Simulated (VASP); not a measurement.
Wanted: the native input for a VASP 6.6.1 run.

```
Task                   : single point
Functional             : PBE
Dispersion             : D3(BJ)
Potentials or basis    : VASP PAW PBE potentials, release 64 (As, Sb)
Cutoff                 : 400 eV
k mesh                 : 9 × 9 × 1
Occupations            : gaussian, width 0.02 eV
Spin                   : no spin polarisation
Dipole correction      : yes
Further INCAR settings : ALGO = Normal; EDIFF = 1e-06; NBANDS = 12; NELMDL = -8
```

The structure of SbAs lies in POSCAR:

```
SbAs
1.0
    3.5850000000      0.0000000000      0.0000000000
   -1.7925000000      3.1047010726      0.0000000000
    0.0000000000      0.0000000000     28.0000000000
As Sb
1 1
Direct
    0.3333333333      0.6666666667      0.5058214286
    0.6666666667      0.3333333333      0.4941785714
```

One way to write it, as run:

INCAR

```
PREC = Accurate
ENCUT = 400
EDIFF = 1E-6
ISMEAR = 0
SIGMA = 0.02
LREAL = False
LASPH = True
NELM = 120
ALGO = Normal
ISIF = 2
LWAVE = False
LCHARG = True
LDIPOL = True
IDIPOL = 3
DIPOL = 0.5 0.5 0.500
GGA = PE
IVDW = 12
LELF = True
LVHAR = True
LVACPOTAV = True
NBANDS = 12
GGA_COMPAT = False
NELMDL = -8
```

KPOINTS

```
regular mesh
0
Gamma
  9 9 1
```

Potentials or basis: VASP PAW PBE potentials, release 64 (As, Sb).

The run is started by

```bash
$ cat potpaw_PBE.64/As/POTCAR potpaw_PBE.64/Sb/POTCAR > POTCAR
$ mpirun -np 1 vasp_std > vasp.out
```

It gave:

```json
{"Largest force": "5.897 eV/Å", "Band gap on the k mesh": "zero (bands 5 and 6 overlap by 1.86 eV)", "Dispersion energy per atom": "-0.269 eV"}
```

Caveat: spin-orbit coupling is left out, which moves the levels of the heavy elements.

Wall time 56 s on 1 thread of Intel Xeon 8481C (shared host), peak memory 0.32 GiB.
